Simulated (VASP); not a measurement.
A run of VASP 6.6.1:

The input POSCAR:

```
Ca
1.0
   -2.7445325379      2.2604472246      2.0170242096
    2.2604472246     -2.7445325379      2.0170242096
    5.1706308947      5.1706308947     -2.9036273475
Ca
2
Direct
    0.9579646699      0.0420353301      1.0000000000
    0.7920353301      0.2079646699      0.5000000000
```

File INCAR.step1:

```
ALGO     = Normal         # electronic algorithm
EDIFF    = 1E-4           # SCF threshold, eV
ENCUT    = 520            # plane-wave cutoff, eV
GGA      = PE             # functional
ISMEAR   = -1             # smearing method
LASPH    = True           # aspherical terms in the spheres
LCHARG   = False          # write CHGCAR
LREAL    = False          # projectors in reciprocal space
LWAVE    = True           # write WAVECAR
NBANDS   = 17             # bands
NELM     = 60             # most SCF steps
PREC     = Accurate       # precision mode
SIGMA    = 0.1            # smearing width, eV
```

Contents of INCAR.step2:

```
ALGO     = Normal         # electronic algorithm
EDIFF    = 1E-6           # SCF threshold, eV
ENCUT    = 520            # plane-wave cutoff, eV
ISIF     = 2              # what is computed and relaxed
ISMEAR   = -1             # smearing method
ISTART   = 1            
LASPH    = True           # aspherical terms in the spheres
LCHARG   = False          # write CHGCAR
LMIXTAU  = True         
LREAL    = False          # projectors in reciprocal space
LWAVE    = False          # write WAVECAR
METAGGA  = R2SCAN         # meta-GGA
NBANDS   = 17             # bands
NELM     = 60             # most SCF steps
PREC     = Accurate       # precision mode
SIGMA    = 0.1            # smearing width, eV
```

The input KPOINTS:

```
k-points
0
Gamma
  12 12 6
```

Potentials or basis: VASP PAW PBE potentials, release 64 (Ca_sv).

Launch:

```console
$ cat potpaw_PBE.64/Ca_sv/POTCAR > POTCAR
$ cp INCAR.step1 INCAR
$ mpirun -np 1 vasp_std > vasp.out
$ cp INCAR.step2 INCAR
$ mpirun -np 1 vasp_std > vasp.out
```

Hardware: 1 thread of Intel(R) Xeon(R) 6975P-C (Granite Rapids) (shared host).

Task: How long does it take, and how much memory?

Result: Run time: 11 min on 1 thread of Intel(R) Xeon(R) 6975P-C (Granite Rapids) (shared host), peak memory 0.48 GiB. Counts: k points 242.
